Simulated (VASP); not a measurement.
# Al4Co (Pm-3m) in VASP: further runs

Runs on Al4Co. Level: PBE. Tasks: relaxation of cell and atoms.

Everything below comes from runs of VASP 6.6.1. Logs are shortened: lines on timing, memory, paths and dates and some standing lists are left out, and cuts for length are marked.

### 1 The cell of the first run

It takes space group Pm-3m (No. 221, cubic). The conventional cell has a = 4.501 Å, b = 4.501 Å, c = 4.501 Å, α = 90.00°, β = 90.00°, γ = 90.00°. Al (site symmetry 4/mmm) has 2 Co at 2.25 Å within 3.0 Å. Al (site symmetry m-3m) has 12 Al at 3.18 Å and 8 Co at 3.90 Å within 4.2 Å. Within 3.0 Å of Co (site symmetry m-3m) lie 6 Al at 2.25 Å.

The cell was built from a structure type or drawn by symmetry, and may not be a known phase.

### 2 Relaxation of cell and atoms, PBE

INCAR reads:

```
SYSTEM = Al4Co
ALGO = Normal
EDIFF = 1E-6
EDIFFG = -0.01
ENCUT = 600
GGA = PE
IBRION = 2
ISIF = 3
ISMEAR = 0
LASPH = .TRUE.
LCHARG = .FALSE.
LREAL = .FALSE.
LWAVE = .FALSE.
NELM = 100
NSW = 100
PREC = Accurate
SIGMA = 0.1
```

KPOINTS reads:

```
k-points
0
G
  8 8 8
  0 0 0
```

POSCAR reads:

```
Al4Co
1.0
    4.5009466086      0.0000000000      0.0000000000
    0.0000000000      4.5009466086      0.0000000000
    0.0000000000      0.0000000000      4.5009466086
Al Co
4 1
Direct
    0.5000000000      0.0000000000      0.0000000000
    0.0000000000      0.5000000000      0.0000000000
    0.0000000000      0.0000000000      0.5000000000
    0.5000000000      0.5000000000      0.5000000000
    0.0000000000      0.0000000000      0.0000000000
```

Potentials or basis: VASP PAW PBE potentials, release 64 (Al, Co).

The run is started by

```console
$ cat potpaw_PBE.64/Al/POTCAR potpaw_PBE.64/Co/POTCAR > POTCAR
$ mpirun -np 1 vasp_std > vasp.out
```

OUTCAR:

```text
SYSTEM = Al4Co
   EDIFF = 1E-6
   EDIFFG = -0.01
   ENCUT = 600
   GGA = PE
   IBRION = 2
   ISIF = 3
   ISMEAR = 0
   LASPH = .TRUE.
   LREAL = .FALSE.
   NELM = 100
   NSW = 100
   PREC = Accurate

 ion  position               nearest neighbor table
   1  0.500  0.000  0.000-   5 2.25   5 2.25   4 3.18   2 3.18   3 3.18   4 3.18   2 3.18   4 3.18
                             4 3.18   2 3.18   3 3.18   3 3.18   3 3.18   2 3.18
   2  0.000  0.500  0.000-   5 2.25   5 2.25   4 3.18   1 3.18   3 3.18   4 3.18   1 3.18   3 3.18
                             3 3.18   3 3.18   1 3.18   4 3.18   4 3.18   1 3.18
   3  0.000  0.000  0.500-   5 2.25   5 2.25   4 3.18   1 3.18   1 3.18   2 3.18   2 3.18   2 3.18
                             4 3.18   2 3.18   1 3.18   4 3.18   1 3.18   4 3.18
   4  0.500  0.500  0.500-   1 3.18   2 3.18   3 3.18   1 3.18   2 3.18   1 3.18   3 3.18   1 3.18
                             2 3.18   3 3.18   2 3.18   3 3.18
   5  0.000  0.000  0.000-   1 2.25   2 2.25   3 2.25   3 2.25   2 2.25   1 2.25

  LATTYP: Found a simple cubic cell.
 ALAT       =     4.5009466086

  Lattice vectors:

 A1 = (   4.5009466086,   0.0000000000,   0.0000000000)
 A2 = (   0.0000000000,   4.5009466086,   0.0000000000)
 A3 = (   0.0000000000,   0.0000000000,   4.5009466086)

Analysis of symmetry for initial positions (statically):
=====================================================================
 Subroutine PRICEL returns:
 Original cell was already a primitive cell.

 Routine SETGRP: Setting up the symmetry group for a
 simple cubic supercell.

 Subroutine GETGRP returns: Found 48 space group operations
 (whereof 48 operations were pure point group operations)
 out of a pool of 48 trial point group operations.

The static configuration has the point symmetry O_h .

Analysis of symmetry for dynamics (positions and initial velocities):
=====================================================================
 Subroutine PRICEL returns:
 Original cell was already a primitive cell.

 Routine SETGRP: Setting up the symmetry group for a
 simple cubic supercell.

 Subroutine GETGRP returns: Found 48 space group operations
 (whereof 48 operations were pure point group operations)
 out of a pool of 48 trial point group operations.

The dynamic configuration has the point symmetry O_h .

 Subroutine INISYM returns: Found 48 space group operations
 (whereof 48 operations are pure point group operations),
 and found     1 'primitive' translations

----------------------------------------------------------------------------------------

                                     Primitive cell

  volume of cell :      91.1825

  direct lattice vectors                    reciprocal lattice vectors
     4.500946609  0.000000000  0.000000000     0.222175486  0.000000000  0.000000000
     0.000000000  4.500946609  0.000000000     0.000000000  0.222175486  0.000000000
     0.000000000  0.000000000  4.500946609     0.000000000  0.000000000  0.222175486

  length of vectors
     4.500946609  4.500946609  4.500946609     0.222175486  0.222175486  0.222175486

  position of ions in fractional coordinates (direct lattice)
     0.500000000  0.000000000  0.000000000
     0.000000000  0.500000000  0.000000000
     0.000000000  0.000000000  0.500000000
     0.500000000  0.500000000  0.500000000
     0.000000000  0.000000000  0.000000000

  ion indices of the primitive-cell ions
   primitive index   ion index
                 1           1
                 2           2
                 3           3
                 4           4
                 5           5

----------------------------------------------------------------------------------------

 KPOINTS: k-points

Automatic generation of k-mesh.
[... 89 lines left out ...]
  Thomas-Fermi vector in A             =   2.136039
   LORBIT       =      0    0 simple, 1 ext, 2 COOP (PROOUT), +10 PAW based schemes
   GGA     = PE    functional components
   LHFCALC =     F    Hartree Fock is set to
   AEXX    =    0.0000 exact exchange contribution
   IVDW    =     0    specifies the selected vdW correction
   LEPSILON=     F    determine dielectric tensor
   LRPA    =     F    only Hartree local field effects (RPA)
 conjugate gradient relaxation of ions
 non-spin polarized calculation
 Gauss-broadening in eV      SIGMA  =   0.10
  energy-cutoff  :      600.00
  volume of cell :       91.18
 maximum number of plane-waves:      3112
 NGX is ok and might be reduce to    36
   NGX = 17   NGY = 17   NGZ = 17

--------------------------------------- Ionic step        1  -------------------------------------------

 number of electron      20.9999989 magnetization

 Free energy of the ion-electron system (eV)
  ---------------------------------------------------
  ext. energy  EPLUGINS =         0.00000000
  ---------------------------------------------------
  free energy    TOTEN  =       -21.71480893 eV

  energy without entropy =      -21.70133103  energy(sigma->0) =      -21.70806998

------------------------ aborting loop because EDIFF is reached ----------------------------------------

  FORCE on cell =-STRESS in cart. coord.  units (eV):
  Direction    XX          YY          ZZ          XY          YZ          ZX
  --------------------------------------------------------------------------------------
  -------------------------------------------------------------------------------------
  Total        0.1016680      0.1016680      0.1016680     -0.0000000      0.0000000     -0.0000000
  in kB        1.7864182      1.7864182      1.7864182     -0.0000000      0.0000000     -0.0000000
  external PRESSURE =       1.7864182 kB  Pullay stress =       0.0000000 kB

 VOLUME and BASIS-vectors are now :
 -----------------------------------------------------------------------------
  energy-cutoff  :      600.00
  volume of cell :       91.18
      direct lattice vectors                 reciprocal lattice vectors
     4.500946609  0.000000000  0.000000000     0.222175486  0.000000000  0.000000000
     0.000000000  4.500946609  0.000000000     0.000000000  0.222175486  0.000000000
     0.000000000  0.000000000  4.500946609     0.000000000  0.000000000  0.222175486

 POSITION                                       TOTAL-FORCE (eV/Angst)
 -----------------------------------------------------------------------------------
      2.25047      0.00000      0.00000         0.000000      0.000000      0.000000
      0.00000      2.25047      0.00000         0.000000      0.000000      0.000000
      0.00000      0.00000      2.25047         0.000000      0.000000      0.000000
      2.25047      2.25047      2.25047         0.000000      0.000000      0.000000
      0.00000      0.00000      0.00000         0.000000      0.000000      0.000000
 -----------------------------------------------------------------------------------
    total drift:                               -0.000000     -0.000000     -0.000000

  FREE ENERGIE OF THE ION-ELECTRON SYSTEM (eV)
  ---------------------------------------------------
  free  energy   TOTEN  =       -21.7148089347 eV

  energy  without entropy=      -21.7013310274  energy(sigma->0) =      -21.70806998

--------------------------------------- Ionic step        2  -------------------------------------------

 number of electron      20.9999989 magnetization

 Free energy of the ion-electron system (eV)
  ---------------------------------------------------
  ext. energy  EPLUGINS =         0.00000000
  ---------------------------------------------------
  free energy    TOTEN  =       -21.71488688 eV

  energy without entropy =      -21.70144312  energy(sigma->0) =      -21.70816500

 E-fermi :   6.4401     XC(G=0):  -9.8296

 val. band max:        6.4207652626   @ k =   0.5000   0.3750   0.1250
 cond. band min:       6.4875015863   @ k =   0.2500   0.2500   0.0000
 fundamental gap:      0.0667363237
 Fermi energy:         6.4400501143

 k-point     1 :       0.0000    0.0000    0.0000
  band No.  band energies     occupation
      1      -3.1450      2.00000
      2       2.7084      2.00000
      3       2.7084      2.00000
      4       3.7894      2.00000
      5       3.7894      2.00000
      6       3.7894      2.00000
      7       4.0050      2.00000
      8       4.6490      2.00000
      9       4.6490      2.00000
     10       4.6490      2.00000
     11       6.8419      0.00000
     12       6.8419      0.00000
     13       9.8923      0.00000
     14       9.8923      0.00000
[... 377 lines left out ...]
      1      -0.4178      2.00000
      2      -0.0419      2.00000
      3       1.3983      2.00000
      4       1.5965      2.00000
      5       3.7386      2.00000
      6       3.9893      2.00000
      7       4.1618      2.00000
      8       4.3009      2.00000
      9       4.8419      2.00000
     10       5.5729      2.00000
     11       6.4208      1.21494
     12       7.4389      0.00000
     13       7.5664      0.00000
     14       9.3179      0.00000

 [... further k-points ...]

------------------------ aborting loop because EDIFF is reached ----------------------------------------

  FORCE on cell =-STRESS in cart. coord.  units (eV):
  Direction    XX          YY          ZZ          XY          YZ          ZX
  --------------------------------------------------------------------------------------
  -------------------------------------------------------------------------------------
  Total       -0.0261553     -0.0261553     -0.0261553      0.0000000      0.0000000     -0.0000000
  in kB       -0.4582268     -0.4582268     -0.4582268      0.0000000      0.0000000     -0.0000000
  external PRESSURE =      -0.4582268 kB  Pullay stress =       0.0000000 kB

 VOLUME and BASIS-vectors are now :
 -----------------------------------------------------------------------------
  energy-cutoff  :      600.00
  volume of cell :       91.45
      direct lattice vectors                 reciprocal lattice vectors
     4.505361796  0.000000000 -0.000000000     0.221957757  0.000000000 -0.000000000
    -0.000000000  4.505361796 -0.000000000    -0.000000000  0.221957757 -0.000000000
     0.000000000  0.000000000  4.505361796     0.000000000  0.000000000  0.221957757

 POSITION                                       TOTAL-FORCE (eV/Angst)
 -----------------------------------------------------------------------------------
      2.25268      0.00000     -0.00000         0.000000      0.000000      0.000000
     -0.00000      2.25268     -0.00000         0.000000      0.000000      0.000000
      0.00000      0.00000      2.25268        -0.000000     -0.000000      0.000000
      2.25268      2.25268      2.25268        -0.000000     -0.000000      0.000000
      0.00000      0.00000      0.00000         0.000000      0.000000      0.000000
 -----------------------------------------------------------------------------------
    total drift:                               -0.000000     -0.000000     -0.000000

  FREE ENERGIE OF THE ION-ELECTRON SYSTEM (eV)
  ---------------------------------------------------
  free  energy   TOTEN  =       -21.7148868760 eV

  energy  without entropy=      -21.7014431192  energy(sigma->0) =      -21.70816500

 reached required accuracy - stopping structural energy minimisation
```

It took 37 s on 1 thread of Intel Xeon 6975P-C (Granite Rapids), shared host; peak memory 0.24 GiB.

What came out:

| Quantity | Value |
| --- | --- |
| Free energy | -21.7149 eV |
| Relaxed volume | 18.29 Å³/atom |
| Relaxed cell | a = 4.505 Å, b = 4.505 Å, c = 4.505 Å, α = 90.00°, β = 90.00°, γ = 90.00° |
| Space group after relaxing (to 0.1 Å) | Pm-3m (No. 221) |
| Energy gained by relaxing | 0.0 meV/atom |
| Ionic steps | 2 |
| Pressure after relaxing | 0.0 GPa |
| Band gap on the k mesh | zero (an odd number of electrons rules out a gap without spin polarisation) |

Final structure:
```
Al Co
1.0
     4.50536    0.00000    0.00000
     0.00000    4.50536    0.00000
     0.00000    0.00000    4.50536
Al Co
4 1
Direct
  0.50000 0.00000 0.00000
  0.00000 0.50000 0.00000
  0.00000 0.00000 0.50000
  0.50000 0.50000 0.50000
  0.00000 0.00000 0.00000
```

Levels at points of the mesh, in eV from the Fermi level:
| k point | band 8 | band 9 | band 10 | band 11 | band 12 | band 13 |
| --- | --- | --- | --- | --- | --- | --- |
| (0.00, 0.00, 0.00) | -1.79 | -1.79 | -1.79 | 0.40 | 0.40 | 3.45 |
| (0.50, 0.00, 0.00) | -1.19 | -1.19 | -0.97 | 0.41 | 0.53 | 0.61 |
| (0.50, 0.50, 0.00) | -2.18 | -1.46 | 0.11 | 1.07 | 1.42 | 1.42 |
| (0.50, 0.50, 0.50) | -4.14 | -2.17 | -2.17 | -0.55 | -0.55 | -0.55 |

Caveat: the run has no spin polarisation. Spin polarisation is off, so any magnetic state and its effect on volume and gap are missing.

### 3 Relaxation of cell and atoms, PBE, collinear spin, ferromagnetic start

This run uses another cell than the first one, of 17.05 Å³/atom.

INCAR reads:

```
  PREC = Accurate
  ENCUT = 600
  EDIFF = 1E-6
  ISMEAR = 0
  SIGMA = 0.1
  LREAL = F
  LASPH = T
  NELM = 150
  ALGO = Normal
  ISIF = 3
  LWAVE = F
  LCHARG = F
  ISPIN = 2
  MAGMOM = 0 0 0 0 3
  LORBIT = 11
  LMAXMIX = 4
  GGA = PE
  IBRION = 2
  NSW = 90
  EDIFFG = -0.04
```

KPOINTS reads:

```
Automatic mesh
0
Gamma
  4 4 4
```

POSCAR, as its differences from that of step 2:

```diff
@@ -2,5 +2,5 @@
 1.0
-    4.5009466086      0.0000000000      0.0000000000
-    0.0000000000      4.5009466086      0.0000000000
-    0.0000000000      0.0000000000      4.5009466086
+    4.4013526800      0.0000000000      0.0000000000
+    0.0000000000      4.4013526800      0.0000000000
+    0.0000000000      0.0000000000      4.4013526800
 Al Co
```

Potentials or basis: VASP PAW PBE potentials, release 64 (Al, Co).

The run is started by

```console
$ cat potpaw_PBE.64/Al/POTCAR potpaw_PBE.64/Co/POTCAR > POTCAR
$ mpirun -np 1 vasp_std > vasp.out
```

Run time: 39 s. Hardware: 1 thread of Intel Xeon 6975P-C (Granite Rapids), shared host; peak memory 0.25 GiB.

It converged, with:

```yaml
Free_energy: -21.6969 eV
Relaxed_volume: 18.26 Å³/atom
Relaxed_cell: a = 4.503 Å, b = 4.503 Å, c = 4.503 Å, α = 90.00°, β = 90.00°, γ = 90.00°
Space_group_after_relaxing_to_0.1_Å: Pm-3m (No. 221)
Energy_gained_by_relaxing: 21.6 meV/atom
Ionic_steps: 3
Pressure_after_relaxing: 0.1 GPa
Net_moment: 0.00 μB per cell
Valence_electrons_inside_the_program's_atomic_spheres: Al 0.78, 0.74 (each value once); Co 8.76
```

The path:
```tsv
step	energy change (eV)	largest force (eV/Å)	pressure (GPa)	volume (Å³)
1	0.0000	0.0000	6.09	85.26
2	-0.0960	0.0000	-1.61	93.51
3	-0.1079	0.0000	0.05	91.32
```

Final structure:
```xyz
5
Lattice="4.5032 0.0000 0.0000 0.0000 4.5032 0.0000 0.0000 0.0000 4.5032" Properties=species:S:1:pos:R:3 pbc="T T T"
Al    2.2516    0.0000    0.0000
Al    0.0000    2.2516    0.0000
Al    0.0000    0.0000    2.2516
Al    2.2516    2.2516    2.2516
Co    0.0000    0.0000    0.0000
```

Levels at points of the mesh, in eV from the Fermi level:
Spin up:
```csv
k point,band 6,band 7,band 8,band 9,band 10,band 11,band 12,band 13,band 14,band 15
"(0.00, 0.00, 0.00)",-2.65,-2.43,-1.79,-1.79,-1.79,0.41,0.41,3.46,3.46,3.46
"(0.50, 0.00, 0.00)",-2.37,-1.75,-1.19,-1.19,-0.96,0.41,0.54,0.62,0.62,1.76
"(0.50, 0.50, 0.00)",-2.19,-2.18,-2.18,-1.45,0.11,1.07,1.43,1.43,2.26,2.45
"(0.50, 0.50, 0.50)",-4.14,-4.14,-4.14,-2.17,-2.17,-0.54,-0.54,-0.54,8.47,8.47
```
Spin down:
```tsv
k point	band 7	band 8	band 9	band 10	band 11	band 12	band 13	band 14
(0.00, 0.00, 0.00)	-2.43	-1.79	-1.79	-1.79	0.41	0.41	3.46	3.46
(0.50, 0.00, 0.00)	-1.75	-1.19	-1.19	-0.96	0.41	0.54	0.62	0.62
(0.50, 0.50, 0.00)	-2.18	-2.18	-1.45	0.11	1.07	1.43	1.43	2.26
(0.50, 0.50, 0.50)	-4.14	-4.14	-2.17	-2.17	-0.54	-0.54	-0.54	8.47
```
